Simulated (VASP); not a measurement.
A run of VASP 6.6.1 is set up as follows.

Contents of INCAR:

```
SYSTEM = CdTe
PREC = Accurate ; ENCUT = 400
EDIFF = 1E-6 ; ISMEAR = 0
SIGMA = 0.03 ; LREAL = .False.
LASPH = .True. ; NELM = 120
ALGO = Normal ; ISIF = 2
LWAVE = .False. ; LCHARG = .True.
LDIPOL = .True. ; IDIPOL = 3
DIPOL = 0.5 0.5 0.500 ; GGA = PE
LELF = .True. ; LVHAR = .True.
LVACPOTAV = .True. ; NBANDS = 46
GGA_COMPAT = .False. ; NELMDL = -8
```

KPOINTS

```
regular mesh
0
Gamma
  6 4 1
  0 0 0
```

The input POSCAR:

```
CdTe
1.0
    4.6802999941      0.0000000000      0.0000000000
    0.0000000000      6.6189436956      0.0000000000
    0.0000000000      0.0000000000     21.0204590032
Cd Te
4 4
Direct
    0.0000000000      0.0495214479      0.3625173604
    0.5000000000      0.4766306533      0.4351556496
    0.0000000000     -0.0233655269      0.5648446602
    0.5000000000      0.5495235883      0.6374824192
    0.5000000000      0.2459033005      0.3219112085
    0.0000000000      0.7279398176      0.4495591515
    0.5000000000      0.2279423812      0.5504409617
    0.0000000000      0.7459043380      0.6780885889
```

Potentials or basis: VASP PAW PBE potentials, release 64 (Cd, Te).

Launch:

```console
$ cat potpaw_PBE.64/Cd/POTCAR potpaw_PBE.64/Te/POTCAR > POTCAR
$ mpirun -np 1 vasp_std > vasp.out
```

**Question.** What does it give for the band gap on the k mesh?

**Answer.** 1.38 eV.

**Question.** What does it give for the largest force?

**Answer.** 0.023 eV/Å.

Forces in eV/Å, atoms in the order of the input:
```
Cd   0.000 -0.001 -0.003
Cd   0.000  0.003  0.004
Cd   0.000  0.003 -0.004
Cd   0.000 -0.001  0.003
Te   0.000  0.007 -0.022
Te   0.000 -0.008  0.002
Te   0.000 -0.008 -0.002
Te   0.000  0.007  0.022
```

Caveat: spin-orbit coupling is left out, which moves the levels of the heavy elements.

The PBE single point behind this (8 atoms in its input) needed 8.2 min of wall time on one MPI rank of virtual AMD Turin. The host was shared with other jobs.
